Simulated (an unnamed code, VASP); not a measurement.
GaAs in VASP and in the unnamed code

```
Ga As
1.0
     0.00000    2.82956    2.82956
     2.82956    0.00000    2.82956
     2.82956    2.82956    0.00000
Ga As
1 1
Direct
  0.00000 0.00000 0.00000
  0.75000 0.75000 0.75000
```

Alike in both runs: task single point; functional PBEsol; k mesh 12 × 12 × 12; occupations gaussian, width 0.02 eV; no spin polarisation.

|  | VASP | unnamed code |
| --- | --- | --- |
| version | VASP 6.6.1 | unnamed code |
| potentials or method | VASP PAW PBE potentials, release 64 (Ga_d, As) | scalar-relativistic, plane waves, PAW |
| plane-wave cutoff (eV) | 520 | 420 |
| valence electrons in the cell | 18 | 28 |

```tsv
	VASP	unnamed code	unnamed code less VASP
gap on the k mesh at the Fermi level (eV)	0.43	0.42	-0.014
least direct gap on the mesh (eV)	0.43	0.42	-0.014
```

VASP's potentials were made for PBE, not for PBEsol. VASP's potentials hold 18 valence electrons a cell and the unnamed code's 28, so a difference there can come from the potentials and not from the codes.

Time and hardware:

|  | VASP | unnamed code |
| --- | --- | --- |
| wall time | not given | 205 s |
| run on | 1 core | 1 thread |
| processor | Intel Xeon Platinum 8259CL (Skylake/Cascade Lake) | Arm Neoverse V1 |
| launch command | `mpirun -np 1 vasp_std > vasp.out` | `dft run input.yaml --threads 1 --pin off --max-ram 3072MiB --backend cpu --events-out ev --progress --plain --runs-dir out` |

Each run was timed once on a shared host, so it is rough. A run may also have computed things that aren't shown. The unnamed code was a development build.
